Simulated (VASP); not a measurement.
# KPrI4 (P-6m2) in VASP: further runs

The runs below take KPrI4 through relaxation of cell and atoms, single point, with PBE.

Program: VASP 6.6.1. These are calculated values, not measurements. Logs are shortened: lines on timing, memory, paths and dates and some standing lists are left out, and cuts for length are marked.

## Step 1: The cell of the first run

It takes space group P-6m2 (No. 187, hexagonal). The conventional cell has a = 6.684 Å, b = 6.684 Å, c = 6.146 Å, α = 90.00°, β = 90.00°, γ = 120.00°. Within 3.2 Å of K (site symmetry -6m2) lie 3 I at 2.46 Å. Pr (site symmetry -6m2) has 2 I at 3.07 Å within 4.0 Å. I (site symmetry mm2) has 2 I at 2.42 Å and 1 K at 2.46 Å within 3.2 Å. I (site symmetry -6m2) has 2 Pr at 3.07 Å and 6 I at 3.38 Å and 3 K at 3.86 Å within 4.0 Å.

The cell was generated, and may not be a known phase.

## Step 2: Relaxation of cell and atoms, PBE

INCAR

```
SYSTEM = KPrI4
PREC = Accurate ; ENCUT = 500
EDIFF = 1E-7 ; ISMEAR = 0
SIGMA = 0.15 ; LREAL = .False.
LASPH = .True. ; NELM = 200
ALGO = Normal ; ISIF = 3
LWAVE = .False. ; LCHARG = .False.
GGA = PE ; IBRION = 2
NSW = 36 ; EDIFFG = -0.08
GGA_COMPAT = .False. ; NELMIN = 4
LMAXMIX = 6
```

KPOINTS

```
regular mesh
0
Gamma
  2 2 2
  0 0 0
```

POSCAR

```
KPrI4
1.0
    6.6840666200      0.0000000000      0.0000000000
   -3.3420333100      5.7885715000      0.0000000000
    0.0000000000      0.0000000000      6.1456280900
K Pr I
1 1 4
Direct
    0.6666666700      0.3333333300      0.5000000000
    0.0000000000      0.0000000000      0.0000000000
    0.4542647000      0.5457353000      0.5000000000
    0.4542647000      0.9085293900      0.5000000000
    0.0914706100      0.5457353000      0.5000000000
    0.0000000000      0.0000000000      0.5000000000
```

Potentials or basis: VASP PAW PBE potentials, release 64 (K_sv, Pr_3, I), 4f in core.

Command:

```sh
$ cat potpaw_PBE.64/K_sv/POTCAR potpaw_PBE.64/Pr_3/POTCAR potpaw_PBE.64/I/POTCAR > POTCAR
$ mpirun -np 1 vasp_std > vasp.out
```

OUTCAR:

```text
SYSTEM = KPrI4
   PREC = Accurate
   ENCUT = 500
   EDIFF = 1E-7
   ISMEAR = 0
   LREAL = .False.
   LASPH = .True.
   NELM = 200
   ISIF = 3
   GGA = PE
   IBRION = 2
   NSW = 36
   EDIFFG = -0.08
   NELMIN = 4

 ion  position               nearest neighbor table
   1  0.667  0.333  0.500-   3 2.46   5 2.46   4 2.46
   2  0.000  0.000  0.000-   6 3.07   6 3.07
   3  0.454  0.546  0.500-   5 2.42   4 2.42   1 2.46   6 3.38   6 3.38
   4  0.454  0.909  0.500-   3 2.42   5 2.42   1 2.46   6 3.38   6 3.38
   5  0.091  0.546  0.500-   3 2.42   4 2.42   1 2.46   6 3.38   6 3.38
   6  0.000  0.000  0.500-   2 3.07   2 3.07   4 3.38   5 3.38   3 3.38   3 3.38   4 3.38   5 3.38

  LATTYP: Found a hexagonal cell.
 ALAT       =     6.6840666200
 C/A-ratio  =     0.9194444699

  Lattice vectors:

 A1 = (   6.6840666200,   0.0000000000,   0.0000000000)
 A2 = (  -3.3420333100,   5.7885715000,   0.0000000000)
 A3 = (   0.0000000000,   0.0000000000,   6.1456280900)

Analysis of symmetry for initial positions (statically):
=====================================================================
 Subroutine PRICEL returns:
 Original cell was already a primitive cell.

 Routine SETGRP: Setting up the symmetry group for a
 hexagonal supercell.

 Subroutine GETGRP returns: Found 12 space group operations
 (whereof 12 operations were pure point group operations)
 out of a pool of 24 trial point group operations.

The static configuration has the point symmetry D_3h.

Analysis of symmetry for dynamics (positions and initial velocities):
=====================================================================
 Subroutine PRICEL returns:
 Original cell was already a primitive cell.

 Routine SETGRP: Setting up the symmetry group for a
 hexagonal supercell.

 Subroutine GETGRP returns: Found 12 space group operations
 (whereof 12 operations were pure point group operations)
 out of a pool of 24 trial point group operations.

The dynamic configuration has the point symmetry D_3h.

 Subroutine INISYM returns: Found 12 space group operations
 (whereof 12 operations are pure point group operations),
 and found     1 'primitive' translations

----------------------------------------------------------------------------------------

                                     Primitive cell

  volume of cell :     237.7817

  direct lattice vectors                    reciprocal lattice vectors
     6.684066620  0.000000000  0.000000000     0.149609520  0.086377097  0.000000000
    -3.342033310  5.788571500  0.000000000     0.000000000  0.172754193  0.000000000
     0.000000000  0.000000000  6.145628090     0.000000000  0.000000000  0.162717298

[... 69 lines left out ...]
   NELM   =    200;   NELMIN=  4; NELMDL= -5     # of ELM steps
   EDIFF  = 0.1E-06   stopping-criterion for ELM
   LREAL  =      F    real-space projection
   EDIFFG = -.8E-01   stopping-criterion for IOM
   NSW    =     36    number of steps for IOM
   IBRION =      2    ionic relax: 0-MD 1-quasi-New 2-CG
   NFREE  =      1    steps in history (QN), initial steepest desc. (CG)
   ISIF   =      3    stress and relaxation
   ISYM   =      2    0-nonsym 1-usesym 2-fastsym
   POTIM  = 0.5000    time-step for ionic-motion
   TEBEG  =    0.0;   TEEND  =   0.0 temperature during run
   PSTRESS=    0.0 pullay stress
   NELECT =      48.0000    total number of electrons
   NUPDOWN=      -1.0000    fix difference up-down
   EMIN   =  10.00;   EMAX   =-10.00  energy-range for DOS
   EFERMI =   0.00;   METHOD = LEGACY
   ISMEAR =     0;   SIGMA  =   0.15  broadening in eV -4-tet -1-fermi 0-gaus
   EFERMI_NEDOS =   21; number of points for ismear=-14 and -15
   IALGO  =     38    algorithm
   IMIX   =      4    mixing-type and parameters
     AMIX     =   0.40;   BMIX     =  1.00
     AMIX_MAG =   1.60;   BMIX_MAG =  1.00
  volume/ion in A,a.u.               =      39.63       267.44
  Fermi-wavevector in a.u.,A,eV,Ry     =   0.960349  1.814796 12.548248  0.922270
  Thomas-Fermi vector in A             =   2.089625
   LORBIT       =      0    0 simple, 1 ext, 2 COOP (PROOUT), +10 PAW based schemes
   GGA     = PE    functional components
   LHFCALC =     F    Hartree Fock is set to
   AEXX    =    0.0000 exact exchange contribution
   IVDW    =     0    specifies the selected vdW correction
   LEPSILON=     F    determine dielectric tensor
   LRPA    =     F    only Hartree local field effects (RPA)
 conjugate gradient relaxation of ions
 non-spin polarized calculation
 Gauss-broadening in eV      SIGMA  =   0.15
  energy-cutoff  :      500.00
  volume of cell :      237.78
 maximum number of plane-waves:      6082
 NGX is ok and might be reduce to    50

--------------------------------------- Ionic step        1  -------------------------------------------

 number of electron      48.0000001 magnetization

 Free energy of the ion-electron system (eV)
  ---------------------------------------------------
  ext. energy  EPLUGINS =         0.00000000
  ---------------------------------------------------
  free energy    TOTEN  =         1.18241327 eV

  energy without entropy =        1.29086411  energy(sigma->0) =        1.23663869

 E-fermi :   4.9936     XC(G=0):  -7.9872

 val. band max:        4.8282784109   @ k =   0.5000   0.0000   0.0000
 cond. band min:       5.0002186070   @ k =   0.5000   0.0000   0.0000
 fundamental gap:      0.1719401961
 Fermi energy:         4.9935966366

 k-point     1 :       0.0000    0.0000    0.0000
  band No.  band energies     occupation
      1     -33.2083      2.00000
      2     -26.9279      2.00000
      3     -15.1782      2.00000
      4     -15.1782      2.00000
      5     -15.1156      2.00000
      6     -14.4190      2.00000
[... 226 lines left out ...]
  FREE ENERGIE OF THE ION-ELECTRON SYSTEM (eV)
  ---------------------------------------------------
  free  energy   TOTEN  =       -12.5744388117 eV

  energy  without entropy=      -12.4093823448  energy(sigma->0) =      -12.49191058

[... ionic steps 4 to 15 ...]

--------------------------------------- Ionic step       16  -------------------------------------------

 number of electron      48.0000013 magnetization

------------------------ aborting loop because EDIFF is reached ----------------------------------------
[... 75 lines left out ...]
--------------------------------------- Ionic step       18  -------------------------------------------

 number of electron      48.0000016 magnetization

 Free energy of the ion-electron system (eV)
  ---------------------------------------------------
  ext. energy  EPLUGINS =         0.00000000
  ---------------------------------------------------
  free energy    TOTEN  =       -13.33021638 eV

  energy without entropy =      -13.16165008  energy(sigma->0) =      -13.24593323

 E-fermi :  -0.6595     XC(G=0):  -5.6264

 val. band max:       -0.7083770444   @ k =   0.5000   0.0000   0.5000
 cond. band min:      -0.6457740666   @ k =   0.0000   0.0000   0.0000
 fundamental gap:      0.0626029779
 Fermi energy:        -0.6594588554

 k-point     1 :       0.0000    0.0000    0.0000
  band No.  band energies     occupation
      1     -39.6010      2.00000
      2     -30.0840      2.00000
      3     -21.5833      2.00000
      4     -21.5833      2.00000
      5     -21.3111      2.00000
      6     -14.1749      2.00000
[... 146 lines left out ...]
  FREE ENERGIE OF THE ION-ELECTRON SYSTEM (eV)
  ---------------------------------------------------
  free  energy   TOTEN  =       -13.3302163753 eV

  energy  without entropy=      -13.1616500762  energy(sigma->0) =      -13.24593323

 reached required accuracy - stopping structural energy minimisation
```

Run time: 10 min. Hardware: 1 thread of Intel Xeon 6975P-C (Granite Rapids), shared host; peak memory 0.37 GiB.

Results:

```
Free energy                           : -13.3302 eV
Relaxed volume                        : 73.88 Å³/atom
Relaxed cell                          : a = 9.288 Å, b = 9.288 Å, c = 5.933 Å, α = 90.00°, β = 90.00°, γ = 120.00°
Space group after relaxing (to 0.1 Å) : P-6m2 (No. 187)
Energy gained by relaxing             : 2418.8 meV/atom
Ionic steps                           : 18
Pressure after relaxing               : 0.0 GPa
Band gap on the k mesh                : 0.06 eV (least direct gap 0.10 eV)
```

Step by step:
```
step  energy change (eV)  largest force (eV/Å)  pressure (GPa)  volume (Å³)
   1              0.0000                9.6668           25.52       237.78
   2            -13.7537                1.3092            0.33       503.77
   3            -13.7569                1.2688            0.30       509.34
   4            -14.0645                0.7091            0.15       516.71
   5            -14.1140                0.4556            0.17       520.75
   6            -14.1802                0.3437           -0.16       530.02
   7            -14.1973                0.2533           -0.41       538.38
   8            -14.2574                0.2203           -0.43       526.31
   9            -14.4172                0.0958           -0.43       491.04
  10            -14.3285                0.7820            0.28       424.64
  11            -14.4724                0.0296           -0.35       473.68
  12            -14.4879                0.2488           -0.14       447.21
  13            -14.4969                0.0910           -0.27       459.49
  14            -14.4977                0.1156           -0.25       457.27
  15            -14.5088                0.0044            0.11       440.52
  16            -14.5106                0.0301            0.01       444.94
  17            -14.5107                0.0341            0.00       441.61
  18            -14.5126                0.0015            0.00       443.26
```

Final structure:
```xyz
6
Lattice="9.2883 0.0000 0.0000 -4.6442 8.0439 0.0000 0.0000 0.0000 5.9327" Properties=species:S:1:pos:R:3 pbc="T T T"
K     4.6442    2.6813    2.9664
Pr    0.0000    0.0000    0.0000
I     1.8922    4.2701    2.9664
I     0.0000    7.5475    2.9664
I    -1.8922    4.2701    2.9664
I     0.0000    0.0000    2.9664
```

Levels at points of the mesh, in eV from the valence-band top:
```csv
k point,band 22,band 23,band 24,band 25,band 26,band 27
"(0.00, 0.00, 0.00)",-0.14,-0.04,-0.04,0.06,0.06,0.39
"(0.50, 0.00, 0.00)",-0.43,-0.31,-0.02,0.09,0.12,0.42
"(0.00, 0.00, 0.50)",-0.12,-0.02,-0.02,0.50,0.50,0.73
"(0.50, 0.00, 0.50)",-0.33,-0.25,0.00,0.45,0.46,0.64
```

Caveat: the k points lie up to 0.53 Å⁻¹ apart in the final cell; the volume moved by over 15 % at a fixed basis, so the end points are rough; spin-orbit coupling is left out, which moves the levels of the heavy elements; the 4f electrons are frozen in the core, so they carry no moment and show no levels. A k mesh can miss the band edges.

(Continued in part 2 of 2.)
